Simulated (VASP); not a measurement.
A run of VASP 6.6.1 is set up as follows.

Contents of INCAR:

```
SYSTEM = Rb
ALGO     = Normal         ! electronic algorithm
EDIFF    = 1E-6           ! SCF threshold, eV
ENCUT    = 500            ! plane-wave cutoff, eV
GGA      = PS             ! functional
GGA_COMPAT= .FALSE.      
ISIF     = 2              ! what is computed and relaxed
ISMEAR   = 0              ! smearing method
LASPH    = .TRUE.         ! aspherical terms in the spheres
LCHARG   = .FALSE.        ! write CHGCAR
LREAL    = .FALSE.        ! projectors in reciprocal space
LWAVE    = .FALSE.        ! write WAVECAR
NBANDS   = 16             ! bands
NELM     = 120            ! most SCF steps
PREC     = Accurate       ! precision mode
SIGMA    = 0.1            ! smearing width, eV
```

The input KPOINTS:

```
k-points
0
G
  4 4 2
  0 0 0
```

Contents of POSCAR:

```
Rb
1.0
    2.5381762600     -4.4447189800      0.0000000000
    2.5381762600      4.4447189800      0.0000000000
    0.0000000000      0.0000000000      8.4480028000
Rb
2
Direct
    0.8397112600      0.1602887400      0.7500000000
    0.1602887400      0.8397112600      0.2500000000
```

Potentials or basis: VASP PAW PBE potentials, release 64 (Rb_sv).

Launch:

```sh
$ cat potpaw_PBE.64/Rb_sv/POTCAR > POTCAR
$ mpirun -np 1 vasp_std > vasp.out
```

(1) Estimate the largest force.

(2) Predict the band gap on the k mesh.

(3) Estimate the pressure.

## Answers

(1) 0.005 eV/Å.

(2) zero (bands 9 and 10 overlap by 1.72 eV).

(3) -0.2 GPa.

Caveat: the k points lie up to 0.37 Å⁻¹ apart, too coarse for converged energies and pressures of a metal; the PAW data sets were made with another functional, which shifts forces and pressure a little.

Cost: the PBEsol single point behind this (2 atoms in its input) took 44 s on one MPI rank of AMD EPYC (Zen 4). The host was shared with other jobs.
